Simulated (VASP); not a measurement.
HgTe: single point with r2SCAN

HgTe:

```
Hg Te
1.0
     3.79034    0.00000    0.00000
     0.00000    3.79034    0.00000
     0.00000    0.00000    3.79034
Hg Te
1 1
Cartesian
  0.0000 0.0000 0.0000
  1.8952 1.8952 1.8952
```

* Program: VASP 6.6.1
* Task: single point
* Functional: r2SCAN
* Potentials or basis: VASP PAW PBE potentials, release 64 (Hg, Te)
* Cutoff: 550 eV
* k mesh: 2 × 2 × 2
* Occupations: fermi-dirac, width 0.02 eV
* Spin: no spin polarisation
* Dipole correction: no
* Further INCAR settings: ALGO = Normal; EDIFF = 1e-06; NBANDS = 16

* Pressure: 6.3 GPa
* Band gap on the k mesh: zero (bands 9 and 10 overlap by 1.72 eV)

Levels at points of the mesh, in eV from the Fermi level:
```tsv
k point	band 8	band 9	band 10	band 11	band 12	band 13
(0.00, 0.00, 0.00)	-1.58	-1.58	-1.58	5.56	5.56	9.68
(0.50, 0.00, 0.00)	0.02	0.02	2.03	3.00	5.38	5.38
(0.50, 0.50, 0.00)	-4.78	-3.45	-0.02	6.64	6.64	7.72
(0.50, 0.50, 0.50)	-2.19	-2.19	-1.70	0.93	0.93	0.93
```

It took 24 s on 1 thread of Intel Xeon 8481C, on a shared host, peak memory 0.17 GiB.

Caveat: the k points lie up to 0.83 Å⁻¹ apart, too coarse for converged energies and pressures of a metal; the structure was generated, so it needn't be the stable form of HgTe; the PAW data sets were made with another functional, which shifts forces and pressure a little; spin-orbit coupling is left out, which moves the levels of the heavy elements.
